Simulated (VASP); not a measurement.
A run of VASP 6.6.1 is set up as follows.

File INCAR:

```
SYSTEM = NaI
  ALGO = Normal
  EDIFF = 1E-6
  ENCUT = 520
  GGA = PE
  ISIF = 2
  ISMEAR = 0
  IVDW = 12
  LASPH = .TRUE.
  LCHARG = .TRUE.
  LELF = .TRUE.
  LREAL = .FALSE.
  LVHAR = .TRUE.
  LWAVE = .FALSE.
  NBANDS = 22
  NELM = 60
  PREC = Accurate
  SIGMA = 0.05
```

KPOINTS

```
k-points
0
G
  8 8 8
  0 0 0
```

Contents of POSCAR:

```
NaI
1.0
   -2.2145135000      2.1702232300      8.3637720000
    2.2145135000     -2.1702232300      8.3637720000
    2.2145135000      2.1702232300     -8.3637720000
Na I
2 2
Direct
    0.2500000000      0.7500000000      0.5000000000
    0.5000000000      0.5000000000      0.0000000000
    0.7500000000      0.2500000000      0.5000000000
    0.0000000000      0.0000000000      0.0000000000
```

Potentials or basis: VASP PAW PBE potentials, release 64 (Na_pv, I).

Run with:

```bash
$ cat potpaw_PBE.64/Na_pv/POTCAR potpaw_PBE.64/I/POTCAR > POTCAR
$ mpirun -np 1 vasp_std > vasp.out
```

Question: What does it give for the largest force?

Answer: 0.010 eV/Å.

Question: What does it give for the band gap on the k mesh?

Answer: 3.16 eV (least direct gap 3.21 eV).

Question: Predict the pressure.

Answer: -0.5 GPa.

Stress tensor (GPa, compression positive):
```
-0.46  0.00  0.00
 0.00 -0.02  0.00
 0.00  0.00 -0.90
```

Caveat: the cell differs from its parent crystal (strain -0.0200 x Voigt [0, 1, 0, 0, 0, 0]); spin-orbit coupling is left out, which moves the levels of the heavy elements. A k mesh can miss the band edges.

Cost: the PBE+D3(BJ) single point behind this (4 atoms in its input) needed 18 min of wall time on one MPI rank of AMD EPYC 7R13 (Zen 3). The host was shared with other jobs, which can slow a run.
